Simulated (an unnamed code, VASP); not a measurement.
**Te: VASP beside the unnamed code**

INCAR

```
SYSTEM = Te
PREC = Accurate
ENCUT = 520
EDIFF = 1E-7
ISMEAR = -1
SIGMA = 0.05
LREAL = .False.
LASPH = .True.
NELM = 80
ALGO = Normal
ISIF = 2
LWAVE = .False.
LCHARG = .False.
GGA = RE
NBANDS = 16
```

Contents of KPOINTS:

```
Automatic mesh
0
Gamma
  7 7 5
  0 0 0
```

File POSCAR:

```
Te
1.0
    4.5493567851      0.0000000000      0.0000000000
   -2.2746783926      3.9398585468      0.0000000000
    0.0000000000      0.0000000000      5.6507387446
Te
3
Direct
    0.2517707349      0.0000000000      0.3333333333
    0.0000000000      0.2517707349      0.6666666667
    0.7482292651      0.7482292651      0.0000000000
```

Input for the unnamed code:

```yaml
crystal:
  lattice:
    - [4.5493567851, 0.0, 0.0]
    - [-2.2746783926, 3.9398585468, 0.0]
    - [0.0, 0.0, 5.6507387446]
  atoms:
    - { symbol: Te, position: [0.2517707349, 0.0, 0.3333333333] }
    - { symbol: Te, position: [0.0, 0.2517707349, 0.6666666667] }
    - { symbol: Te, position: [0.7482292651, 0.7482292651, 0.0] }
hamiltonian:
  xc: revpbe
  pseudopotentials:
    kind: paw
    paw:
      Te: "pseudopotentials/Te.paw"
basis:
  ecutwfc: 420
  fft_grid_basis: typed
kpoints:
  mp_grid: { grid: [7, 7, 5], shift: [0, 0, 0] }
magnetization:
  spin_polarized: false
scf:
  occupations: { method: fermi_dirac, width: 0.05 }
output:
  stress: true
```

Alike in both runs: task single point; functional revPBE; k mesh 7 × 7 × 5; occupations fermi-dirac, width 0.05 eV; no spin polarisation.

```csv
,VASP,unnamed code
version,VASP 6.6.1,unnamed code
potentials or method,"VASP PAW PBE potentials, release 64 (Te)","plane waves (420 eV) with PAW, scalar-relativistic"
plane-wave cutoff (eV),520,420
valence electrons in the cell,18,48
```

VASP gave:

* pressure (GPa): 6.4
* traceless stress, the component that is largest in VASP (GPa): 2.15

Q: Which values does the unnamed code return?

A: Pressure (GPa): 6.4; traceless stress, the component that is largest in VASP (GPa): 2.12.

VASP's potentials were made for PBE, not for revPBE. VASP's potentials hold 18 valence electrons a cell and the unnamed code's 48, so a difference there can come from the potentials and not from the codes.

Spin-orbit coupling is off throughout.
